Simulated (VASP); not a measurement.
# Hf4Si (P4/mmm) in VASP: further runs

Hf4Si is run at these levels: PBE; tasks: single point.

Everything below comes from runs of VASP 6.6.1. Logs are shortened: lines on timing, memory, paths and dates and some standing lists are left out, and cuts for length are marked.

## 1. The cell of the first run

The structure is tetragonal, space group P4/mmm (No. 123). The conventional cell has a = 5.063 Å, b = 5.063 Å, c = 4.926 Å, α = 90.00°, β = 90.00°, γ = 90.00°. Within 3.3 Å of Hf (site symmetry mmm) lie 2 Hf at 2.53 Å. Within 3.3 Å of Hf (site symmetry 4/mmm) lie 2 Si at 2.46 Å and 4 Hf at 2.53 Å. Within 4.6 Å of Hf (site symmetry 4/mmm) lie 16 Hf at 3.53 to 4.35 Å and 4 Si at 3.58 Å. Si (site symmetry 4/mmm) has 2 Hf at 2.46 Å within 3.3 Å.

The cell was generated, and may not be a known phase.

## 2. Single point, PBE

Contents of INCAR:

```
SYSTEM = Hf4Si
ALGO     = Normal         ! electronic algorithm
EDIFF    = 1E-6           ! SCF threshold, eV
ENCUT    = 500            ! plane-wave cutoff, eV
GGA      = PE             ! functional
GGA_COMPAT= .False.      
ISIF     = 2              ! what is computed and relaxed
ISMEAR   = 0              ! smearing method
LASPH    = .True.         ! aspherical terms in the spheres
LCHARG   = .False.        ! write CHGCAR
LREAL    = .False.        ! projectors in reciprocal space
LWAVE    = .False.        ! write WAVECAR
NBANDS   = 30             ! bands
NELM     = 120            ! most SCF steps
PREC     = Accurate       ! precision mode
SIGMA    = 0.2            ! smearing width, eV
```

Contents of KPOINTS:

```
k-points
0
Gamma
  4 4 4
  0 0 0
```

Contents of POSCAR:

```
Hf4Si
1.0
    5.0634098076      0.0000000000      0.0000000000
    0.0000000000      5.0634098076      0.0000000000
    0.0000000000      0.0000000000      4.9255728175
Hf Si
4 1
Direct
    0.0000000000      0.5000000000      0.5000000000
    0.5000000000      0.0000000000      0.5000000000
    0.5000000000      0.5000000000      0.5000000000
    0.0000000000      0.0000000000      0.0000000000
    0.5000000000      0.5000000000      0.0000000000
```

Potentials or basis: VASP PAW PBE potentials, release 64 (Hf_pv, Si).

On the command line:

```sh
$ cat potpaw_PBE.64/Hf_pv/POTCAR potpaw_PBE.64/Si/POTCAR > POTCAR
$ mpirun -np 1 vasp_std > vasp.out
```

OUTCAR:

```text
SYSTEM = Hf4Si
   EDIFF = 1E-6
   ENCUT = 500
   GGA = PE
   ISIF = 2
   ISMEAR = 0
   LASPH = .True.
   LREAL = .False.
   NELM = 120
   PREC = Accurate

 ion  position               nearest neighbor table
   1  0.000  0.500  0.500-   3 2.53   3 2.53   4 3.53   4 3.53   4 3.53   4 3.53   2 3.58   2 3.58
                             2 3.58   2 3.58
   2  0.500  0.000  0.500-   3 2.53   3 2.53   4 3.53   4 3.53   4 3.53   4 3.53   1 3.58   1 3.58
                             1 3.58   1 3.58
   3  0.500  0.500  0.500-   5 2.46   5 2.46   1 2.53   2 2.53   2 2.53   1 2.53
   4  0.000  0.000  0.000-   1 3.53   2 3.53   1 3.53   2 3.53   1 3.53   1 3.53   2 3.53   2 3.53

   5  0.500  0.500  0.000-   3 2.46   3 2.46

  LATTYP: Found a simple tetragonal cell.
 ALAT       =     5.0634098076
 C/A-ratio  =     0.9727778325

  Lattice vectors:

 A1 = (   5.0634098076,   0.0000000000,   0.0000000000)
 A2 = (   0.0000000000,   5.0634098076,   0.0000000000)
 A3 = (   0.0000000000,   0.0000000000,   4.9255728175)

Analysis of symmetry for initial positions (statically):
=====================================================================
 Subroutine PRICEL returns:
 Original cell was already a primitive cell.

 Routine SETGRP: Setting up the symmetry group for a
 simple tetragonal supercell.

 Subroutine GETGRP returns: Found 16 space group operations
 (whereof 16 operations were pure point group operations)
 out of a pool of 16 trial point group operations.

The static configuration has the point symmetry D_4h.

Analysis of symmetry for dynamics (positions and initial velocities):
=====================================================================
 Subroutine PRICEL returns:
 Original cell was already a primitive cell.

 Routine SETGRP: Setting up the symmetry group for a
 simple tetragonal supercell.

 Subroutine GETGRP returns: Found 16 space group operations
 (whereof 16 operations were pure point group operations)
 out of a pool of 16 trial point group operations.

The dynamic configuration has the point symmetry D_4h.

 Subroutine INISYM returns: Found 16 space group operations
 (whereof 16 operations are pure point group operations),
 and found     1 'primitive' translations

[... 92 lines left out ...]
   NELM   =    120;   NELMIN=  2; NELMDL= -5     # of ELM steps
   EDIFF  = 0.1E-05   stopping-criterion for ELM
   LREAL  =      F    real-space projection
   EDIFFG = 0.1E-04   stopping-criterion for IOM
   NSW    =      0    number of steps for IOM
   IBRION =     -1    ionic relax: 0-MD 1-quasi-New 2-CG
   NFREE  =      0    steps in history (QN), initial steepest desc. (CG)
   ISIF   =      2    stress and relaxation
   ISYM   =      2    0-nonsym 1-usesym 2-fastsym
   POTIM  = 0.5000    time-step for ionic-motion
   TEBEG  =    0.0;   TEEND  =   0.0 temperature during run
   PSTRESS=    0.0 pullay stress
   NELECT =      44.0000    total number of electrons
   NUPDOWN=      -1.0000    fix difference up-down
   EMIN   =  10.00;   EMAX   =-10.00  energy-range for DOS
   EFERMI =   0.00;   METHOD = LEGACY
   ISMEAR =     0;   SIGMA  =   0.20  broadening in eV -4-tet -1-fermi 0-gaus
   EFERMI_NEDOS =   21; number of points for ismear=-14 and -15
   IALGO  =     38    algorithm
   IMIX   =      4    mixing-type and parameters
     AMIX     =   0.40;   BMIX     =  1.00
     AMIX_MAG =   1.60;   BMIX_MAG =  1.00
  volume/ion in A,a.u.               =      25.26       170.44
  Fermi-wavevector in a.u.,A,eV,Ry     =   1.151980  2.176926 18.055704  1.327057
  Thomas-Fermi vector in A             =   2.288634
   LORBIT       =      0    0 simple, 1 ext, 2 COOP (PROOUT), +10 PAW based schemes
   GGA     = PE    functional components
   LHFCALC =     F    Hartree Fock is set to
   AEXX    =    0.0000 exact exchange contribution
   IVDW    =     0    specifies the selected vdW correction
   LEPSILON=     F    determine dielectric tensor
   LRPA    =     F    only Hartree local field effects (RPA)
 non-spin polarized calculation
 Gauss-broadening in eV      SIGMA  =   0.20
  energy-cutoff  :      500.00
  volume of cell :      126.28
 maximum number of plane-waves:      3228
 NGX is ok and might be reduce to    40

 number of electron      44.0000010 magnetization

 Free energy of the ion-electron system (eV)
  ---------------------------------------------------
  ext. energy  EPLUGINS =         0.00000000
  ---------------------------------------------------
  free energy    TOTEN  =       -39.58395424 eV

  energy without entropy =      -39.49370283  energy(sigma->0) =      -39.53882853

 E-fermi :   3.8703     XC(G=0): -10.2381

 val. band max:        3.8296069583   @ k =   0.5000   0.0000   0.2500
 cond. band min:       3.9024511294   @ k =   0.2500   0.0000   0.5000
 fundamental gap:      0.0728441712
 Fermi energy:         3.8702569885

 k-point     1 :       0.0000    0.0000    0.0000
  band No.  band energies     occupation
      1     -28.1675      2.00000
      2     -28.1675      2.00000
      3     -27.9135      2.00000
      4     -27.6581      2.00000
      5     -27.6581      2.00000
      6     -26.9797      2.00000
[... 583 lines left out ...]
     29       5.9585      0.00000
     30       6.2840      0.00000

------------------------ aborting loop because EDIFF is reached ----------------------------------------

  FORCE on cell =-STRESS in cart. coord.  units (eV):
  Direction    XX          YY          ZZ          XY          YZ          ZX
  --------------------------------------------------------------------------------------
  -------------------------------------------------------------------------------------
  Total       -0.1965957     -0.1965957      0.5682140      0.0000000     -0.0000000      0.0000000
  in kB       -2.4942604     -2.4942604      7.2090765      0.0000000     -0.0000000      0.0000000
  external PRESSURE =       0.7401852 kB  Pullay stress =       0.0000000 kB

 VOLUME and BASIS-vectors are now :
 -----------------------------------------------------------------------------
  energy-cutoff  :      500.00
  volume of cell :      126.28
      direct lattice vectors                 reciprocal lattice vectors
     5.063409808  0.000000000  0.000000000     0.197495371  0.000000000  0.000000000
     0.000000000  5.063409808  0.000000000     0.000000000  0.197495371  0.000000000
     0.000000000  0.000000000  4.925572817     0.000000000  0.000000000  0.203022072

 POSITION                                       TOTAL-FORCE (eV/Angst)
 -----------------------------------------------------------------------------------
      0.00000      2.53170      2.46279         0.000000      0.000000      0.000000
      2.53170      0.00000      2.46279         0.000000      0.000000      0.000000
      2.53170      2.53170      2.46279         0.000000      0.000000      0.000000
      0.00000      0.00000      0.00000         0.000000      0.000000      0.000000
      2.53170      2.53170      0.00000         0.000000      0.000000      0.000000
 -----------------------------------------------------------------------------------
    total drift:                               -0.000000      0.000000     -0.000000

  FREE ENERGIE OF THE ION-ELECTRON SYSTEM (eV)
  ---------------------------------------------------
  free  energy   TOTEN  =       -39.5839542399 eV

  energy  without entropy=      -39.4937028284  energy(sigma->0) =      -39.53882853
```

stdout:

```text
POSCAR found type information on POSCAR HfSi
 POSCAR found :  2 types and       5 ions
 scaLAPACK will be used
 LDA part: xc-table for (Slater+PW92), standard interpolation
 POSCAR, INCAR and KPOINTS ok, starting setup
 FFT: planning ... GRIDC
 FFT: planning ... GRID_SOFT
 FFT: planning ... GRID
 WAVECAR not read
 entering main loop
```

Wall time 93 s (1 thread of Intel Xeon 8481C, shared host); peak memory 0.25 GiB.

Results:

```
Free energy            : -39.5840 eV
Pressure               : 0.1 GPa
Band gap on the k mesh : zero (bands 22 and 23 overlap by 1.55 eV)
```

Stress tensor (GPa, compression positive):
```
-0.25  0.00  0.00
 0.00 -0.25  0.00
 0.00  0.00  0.72
```

Caveat: spin-orbit coupling is left out, which moves the levels of the heavy elements.

## 3. Single point, PBE

This run uses another cell than the first one, of 23.06 Å³/atom.

Contents of INCAR:

```
SYSTEM = Hf4Si
PREC = Accurate
ENCUT = 500
EDIFF = 1E-6
ISMEAR = 0
SIGMA = 0.2
LREAL = .FALSE.
LASPH = .TRUE.
NELM = 120
ALGO = Normal
ISIF = 2
LWAVE = .FALSE.
LCHARG = .FALSE.
GGA = PE
NBANDS = 30
GGA_COMPAT = .FALSE.
```

Contents of KPOINTS:

```
regular mesh
0
G
  4 4 3
  0 0 0
```

Contents of POSCAR:

```
Hf4Si
1.0
    4.2728850730      0.0000000000      0.0000000000
    0.0000000000      4.2728850730      0.0000000000
    0.0000000000      0.0000000000      6.3158848179
Hf Si
4 1
Direct
    0.0000000000      0.5000000000      0.2413008314
    0.5000000000      0.0000000000      0.2413008314
    0.0000000000      0.5000000000      0.7586991686
    0.5000000000      0.0000000000      0.7586991686
    0.5000000000      0.5000000000      0.5000000000
```

Potentials or basis: VASP PAW PBE potentials, release 64 (Hf_pv, Si).

On the command line:

```sh
$ cat potpaw_PBE.64/Hf_pv/POTCAR potpaw_PBE.64/Si/POTCAR > POTCAR
$ mpirun -np 1 vasp_std > vasp.out
```

OUTCAR:

```text
SYSTEM = Hf4Si
   PREC = Accurate
   ENCUT = 500
   EDIFF = 1E-6
   ISMEAR = 0
   LREAL = .FALSE.
   LASPH = .TRUE.
   NELM = 120
   ISIF = 2
   GGA = PE

 ion  position               nearest neighbor table
   1  0.000  0.500  0.241-   5 2.69   5 2.69   2 3.02   2 3.02   2 3.02   2 3.02   3 3.05   3 3.27

   2  0.500  0.000  0.241-   5 2.69   5 2.69   1 3.02   1 3.02   1 3.02   1 3.02   4 3.05   4 3.27

   3  0.000  0.500  0.759-   5 2.69   5 2.69   4 3.02   4 3.02   4 3.02   4 3.02   1 3.05   1 3.27
[... 590 lines left out ...]
  --------------------------------------------------------------------------------------
  -------------------------------------------------------------------------------------
  Total       -0.2378656     -0.2378656     -0.1308752      0.0000000     -0.0000000      0.0000000
  in kB       -3.3049547     -3.3049547     -1.8184086      0.0000000     -0.0000000      0.0000000
  external PRESSURE =      -2.8094394 kB  Pullay stress =       0.0000000 kB

 VOLUME and BASIS-vectors are now :
 -----------------------------------------------------------------------------
  energy-cutoff  :      500.00
  volume of cell :      115.31
      direct lattice vectors                 reciprocal lattice vectors
     4.272885073  0.000000000  0.000000000     0.234033910  0.000000000  0.000000000
     0.000000000  4.272885073  0.000000000     0.000000000  0.234033910  0.000000000
     0.000000000  0.000000000  6.315884818     0.000000000  0.000000000  0.158330943

 POSITION                                       TOTAL-FORCE (eV/Angst)
 -----------------------------------------------------------------------------------
      0.00000      2.13644      1.52403         0.000000      0.000000      0.027031
      2.13644      0.00000      1.52403         0.000000     -0.000000      0.027031
      0.00000      2.13644      4.79186        -0.000000      0.000000     -0.027031
      2.13644      0.00000      4.79186         0.000000      0.000000     -0.027031
      2.13644      2.13644      3.15794         0.000000      0.000000     -0.000000
 -----------------------------------------------------------------------------------
    total drift:                                0.000000      0.000000      0.000000

  FREE ENERGIE OF THE ION-ELECTRON SYSTEM (eV)
  ---------------------------------------------------
  free  energy   TOTEN  =       -43.6850325201 eV

  energy  without entropy=      -43.5781914138  energy(sigma->0) =      -43.63161197
```

Run time: 29 s. Hardware: 1 thread of Intel Xeon (Emerald Rapids), shared host; peak memory 0.22 GiB.

Results:

- Free energy: -43.6850 eV
- Pressure: -0.3 GPa
- Largest force: 0.027 eV/Å
- Band gap on the k mesh: zero (bands 22 and 23 overlap by 0.98 eV)

Forces in eV/Å, atoms in the order of the input:
```
Hf   0.000  0.000  0.027
Hf   0.000  0.000  0.027
Hf   0.000  0.000 -0.027
Hf   0.000  0.000 -0.027
Si   0.000  0.000  0.000
```

Stress tensor (GPa, compression positive):
```
-0.33  0.00  0.00
 0.00 -0.33  0.00
 0.00  0.00 -0.18
```

Levels at points of the mesh, in eV from the Fermi level:
```csv
k point,band 19,band 20,band 21,band 22,band 23,band 24,band 25,band 26
"(0.00, 0.00, 0.00)",-1.72,-1.34,-1.04,-0.84,-0.55,1.60,1.60,2.28
"(0.50, 0.00, 0.00)",-0.83,-0.37,-0.35,0.33,0.75,0.78,1.37,1.41
"(0.50, 0.50, 0.00)",-1.18,-1.18,-0.36,-0.36,-0.25,1.14,1.14,2.28
```

Caveat: the k points lie up to 0.37 Å⁻¹ apart, too coarse for converged energies and pressures of a metal; spin-orbit coupling is left out, which moves the levels of the heavy elements.

The gap in the log of VASP goes by the Fermi energy; the results here count the filled bands.